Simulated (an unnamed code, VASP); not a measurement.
## Two plane-wave programs on SrMgCl4

The input INCAR:

```
PREC = Accurate
ENCUT = 520
EDIFF = 1E-7
ISMEAR = 0
SIGMA = 0.1
LREAL = False
LASPH = True
NELM = 80
ALGO = Normal
ISIF = 2
LWAVE = False
LCHARG = False
GGA = PE
NBANDS = 29
```

Contents of KPOINTS:

```
Automatic mesh
0
Gamma
  4 4 4
```

POSCAR

```
SrMgCl4
1.0
    5.0773649314      0.0000000000      0.0000000000
    0.0000000000      5.0719465303      0.0000000000
   -1.8386983022      0.0000000000      6.5589664681
Sr Mg Cl
1 1 4
Direct
    0.5000000000      0.5316567870      0.5000000000
    0.0000000000      0.8455285133      0.0000000000
    0.3856260967      0.0246975514      0.2355156049
    0.0997556444      0.5363342684      0.7643817234
    0.6143739033      0.0246975514      0.7644843951
    0.9002443556      0.5363342684      0.2356182766
```

Input for the unnamed code:

```yaml
crystal:
  lattice:
    - [5.0773649314, 0.0, 0.0]
    - [0.0, 5.0719465303, 0.0]
    - [-1.8386983022, 0.0, 6.5589664681]
  atoms:
    - { symbol: Sr, position: [0.5, 0.531656787, 0.5] }
    - { symbol: Mg, position: [0.0, 0.8455285133, 0.0] }
    - { symbol: Cl, position: [0.3856260967, 0.0246975514, 0.2355156049] }
    - { symbol: Cl, position: [0.0997556444, 0.5363342684, 0.7643817234] }
    - { symbol: Cl, position: [0.6143739033, 0.0246975514, 0.7644843951] }
    - { symbol: Cl, position: [0.9002443556, 0.5363342684, 0.2356182766] }
basis:
  ecutwfc: 420
kpoints:
  mp_grid: { grid: [4, 4, 4] }
hamiltonian:
  xc: pbe
scf:
  occupations: { method: gaussian, width: 0.1 }
  lower_state_search: "off"
output:
  forces: true
  stress: true
  eigenvalues: true
```

Change from the starting cell: the structure that the rattled cell fell into.

Alike in both runs: task single point; functional PBE; k mesh 4 × 4 × 4; occupations gaussian, width 0.1 eV; no spin polarisation.

|  | VASP | unnamed code |
| --- | --- | --- |
| version | VASP 6.6.1 | unnamed code |
| potentials or method | VASP PAW PBE potentials, release 64 (Sr_sv, Mg, Cl), cutoff 520 eV | scalar-relativistic, plane waves, PAW |
| valence electrons in the cell | 40 | 48 |

|  | VASP | unnamed code | unnamed code less VASP |
| --- | --- | --- | --- |
| gap on the k mesh at the Fermi level (eV) | 4.79 | 4.79 | +0.001 |
| least direct gap on the mesh (eV) | 4.93 | 4.94 | +0.004 |
| pressure (GPa) | 0.1 | 0.1 | +0.04 |
| traceless stress, the component that is largest in VASP (GPa) | -0.07 | -0.08 | -0.017 |
| rms of the force components (eV/Å) | 0.010 | 0.011 | +0.0005 |

Atom by atom the forces differ by 0.011 eV/Å (rms over components). VASP's potentials hold 40 valence electrons a cell and the unnamed code's 48, so a difference there can come from the potentials and not from the codes.

Cost of the runs:

|  | unnamed code | VASP |
| --- | --- | --- |
| wall time | 10 s | not given |
| run on | 1 thread | 1 core |
| processor | Arm Neoverse V2 | Intel Xeon 6975P-C (Granite Rapids) |
| launch command | `dft run input.yaml --threads 1 --pin off --max-ram 2048MiB --backend cpu --events-out ev --progress --plain --runs-dir out` | `mpirun -np 1 vasp_std > vasp.out` |

Each run was timed once on a host shared with other jobs, which can slow it. A run may also have computed things that aren't shown. The unnamed code was a development build. These times show the scale of the cost.
